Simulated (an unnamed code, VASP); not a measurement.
# MgO in VASP and in the unnamed code

```xyz
8
Lattice="4.1607 0.0000 0.0000 0.0000 -4.1607 0.0000 0.0000 0.0000 -4.1607" Properties=species:S:1:pos:R:3 pbc="T T T"
Mg   -0.1471   -4.3078   -4.4727
Mg    2.0804   -2.0804   -4.1607
Mg    2.0804   -4.1607   -2.0804
Mg    0.0000   -2.0804   -2.0804
O     2.0804    0.0000    0.0000
O     0.0000   -2.0804    0.0000
O     0.0000    0.0000   -2.0804
O     2.0804   -2.0804   -2.0804
```

Alike in both runs: task single point; functional LDA; k mesh 6 × 6 × 6; occupations gaussian, width 0.05 eV; no spin polarisation.

|  | VASP | unnamed code |
| --- | --- | --- |
| version | VASP 6.6.1 | unnamed code |
| potentials or method | VASP PAW LDA potentials, release 64 (Mg_sv, O) | scalar-relativistic, plane waves, PAW |
| plane-wave cutoff (eV) | 840 | 420 |
| valence electrons in the cell | 64 | 64 |

VASP gave:

- gap on the k mesh at the Fermi level (eV): 4.99
- least direct gap on the mesh (eV): 4.99
- pressure (GPa): 5.2
- traceless stress, the component that is largest in VASP (GPa): 5.23
- rms of the force components (eV/Å): 1.156

Task: What did the unnamed code give for the same quantities?

Result: gap on the k mesh at the Fermi level (eV): 4.98; least direct gap on the mesh (eV): 4.98; pressure (GPa): 4.6; traceless stress, the component that is largest in VASP (GPa): 5.08; rms of the force components (eV/Å): 1.125.

The unnamed code warns that its potentials were made for another functional, while VASP's fit it. LDA's correlation is that of Perdew and Zunger in VASP and of Perdew and Wang (1992) in the unnamed code. Atom by atom the forces differ by 0.034 eV/Å (rms over components).

Run times:

- unnamed code: 22 s of wall time on 2 threads of an Arm Neoverse N1, started by `dft run input.yaml --threads 2 --pin off --max-ram 4096MiB --backend cpu --events-out ev --progress --plain --runs-dir out`.

Each run was timed once on a host shared with other jobs, which can slow it. A time includes anything else that the run computed. The unnamed code was a development build. These times show the scale of the cost.
